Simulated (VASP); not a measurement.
Here is a VASP 6.6.1 calculation.

INCAR

```
ALGO = Normal
EDIFF = 1E-7
ENCUT = 520
GGA = PE
ISIF = 2
ISMEAR = 0
LASPH = T
LCHARG = F
LREAL = F
LWAVE = F
NBANDS = 41
NELM = 100
PREC = Accurate
SIGMA = 0.1
```

The input KPOINTS:

```
k-points
0
Gamma
  4 4 4
```

The input POSCAR:

```
MgZn3O4
1.0
    4.5982569100      0.0000000000      0.0000000000
    0.0000000000      4.5982569100      0.0000000000
    0.0000000000      0.0000000000      4.5982569100
Mg Zn O
1 3 4
Direct
    0.5000000000      0.5000000000      0.5000000000
    0.5000000000      0.0000000000      0.0000000000
    0.0000000000      0.0000000000      0.5000000000
    0.0000000000      0.5000000000      0.0000000000
    0.2500000000      0.7500000000      0.2500000000
    0.2500000000      0.2500000000      0.7500000000
    0.7500000000      0.7500000000      0.7500000000
    0.7500000000      0.2500000000      0.2500000000
```

Potentials or basis: VASP PAW PBE potentials, release 64 (Mg, Zn, O).

Run with:

```bash
$ cat potpaw_PBE.64/Mg/POTCAR potpaw_PBE.64/Zn/POTCAR potpaw_PBE.64/O/POTCAR > POTCAR
$ mpirun -np 1 vasp_std > vasp.out
```

(1) Predict the band gap on the k mesh.

(2) Predict the pressure.

Results:

(1) 1.28 eV, direct.

(2) 1.9 GPa.

Run time: the PBE single point behind this (8 atoms in its input) needed 45 s of wall time on one MPI rank of Intel Xeon Platinum 8259CL (Skylake/Cascade Lake). The host was shared with other jobs, which can slow a run.
